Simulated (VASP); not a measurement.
Wanted: the native input for a VASP 6.6.1 run.

| Quantity | Value |
| --- | --- |
| Task | single point |
| Functional | PBEsol |
| Potentials or basis | VASP PAW PBE potentials, release 64 (Ti_sv) |
| Cutoff | 520 eV |
| k mesh | 14 × 14 × 14 |
| Occupations | gaussian, width 0.15 eV |
| Spin | no spin polarisation |
| Dipole correction | no |
| Further INCAR settings | ALGO = Fast; EDIFF = 1e-06; NBANDS = 19 |

The structure of Ti lies in POSCAR:

```
Ti
1.0
    0.0000000000     -3.2099008398      0.0000000000
   -3.2099008398      0.0000000000      0.0000000000
    0.0000000000      0.0000000000     -3.2099008398
Ti
2
Direct
    0.5114645286      0.5229290572      0.5000000000
   -0.0114645286     -0.0229290572      0.0000000000
```

This cell differs from its parent crystal: atoms displaced along several vibrational modes.

These files were run (other wordings do the same):

INCAR

```
SYSTEM = Ti
ALGO = Fast
EDIFF = 1E-6
ENCUT = 520
GGA = PS
ISIF = 2
ISMEAR = 0
LASPH = .TRUE.
LCHARG = .FALSE.
LREAL = .FALSE.
LWAVE = .FALSE.
NBANDS = 19
NELM = 60
PREC = Accurate
SIGMA = 0.15
```

KPOINTS

```
k-points
0
G
  14 14 14
  0 0 0
```

Potentials or basis: VASP PAW PBE potentials, release 64 (Ti_sv).

The run is started by

```console
$ cat potpaw_PBE.64/Ti_sv/POTCAR > POTCAR
$ mpirun -np 1 vasp_std > vasp.out
```

Results of the run:

The pressure is 0.6 GPa. The largest force is 0.836 eV/Å. The band gap on the k mesh is zero (bands 12 and 13 overlap by 1.52 eV).

Caveat: the cell differs from its parent crystal (atoms displaced along several vibrational modes); the PAW data sets were made with another functional, which shifts forces and pressure a little.

It took 12 min on 1 thread of Intel Xeon 8481C (shared host), peak memory 0.48 GiB.
